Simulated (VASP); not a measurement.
Set up this calculation in VASP 6.6.1, as the native input.

```yaml
Task: single point
Functional: PBE
Potentials_or_basis: VASP PAW PBE potentials, release 64 (Al)
Cutoff: 520 eV
k_mesh: 16 × 16 × 5
Occupations: gaussian, width 0.15 eV
Spin: no spin polarisation
Dipole_correction: no
Further_INCAR_settings: ALGO = Fast; EDIFF = 1e-06; NBANDS = 14
```

The structure of Al lies in POSCAR:

```
Al
1.0
   -1.6174623135      1.6174623135     -1.6174623135
   -1.6174623135     -1.6174623135      1.6174623135
   -1.1322236194      5.9846105601      6.9550879482
Al
4
Direct
   -0.1750000000     -0.4375000000      0.8750000000
    0.4750000000      0.4375000000      0.1250000000
   -0.0750000000     -0.1875000000      0.3750000000
    0.3750000000      0.1875000000      0.6250000000
```

This cell differs from its parent crystal: the part above a cut slid along it.

One way to write it, as run:

INCAR

```
SYSTEM = Al
  PREC = Accurate
  ENCUT = 520
  EDIFF = 1E-6
  ISMEAR = 0
  SIGMA = 0.15
  LREAL = .FALSE.
  LASPH = .TRUE.
  NELM = 100
  ALGO = Fast
  ISIF = 2
  LWAVE = .FALSE.
  LCHARG = .FALSE.
  GGA = PE
  NBANDS = 14
```

KPOINTS

```
regular mesh
0
G
  16 16 5
  0 0 0
```

Potentials or basis: VASP PAW PBE potentials, release 64 (Al).

The run is started by

```bash
$ cat potpaw_PBE.64/Al/POTCAR > POTCAR
$ mpirun -np 1 vasp_std > vasp.out
```

Results of the run:

```
Pressure               : 2.1 GPa
Largest force          : 1.285 eV/Å
Band gap on the k mesh : zero (bands 6 and 7 overlap by 6.45 eV)
```

Caveat: the cell differs from its parent crystal (the part above a cut slid along it); the stress differs along the axes, from -1 to 6 GPa; forces of over 1 eV/Å act on the atoms, so gaps and moduli don't describe the material at rest.

Run time: 5.5 min on 1 thread of Intel(R) Xeon(R) Platinum 8488C (Sapphire Rapids) (shared host), peak memory 0.53 GiB.
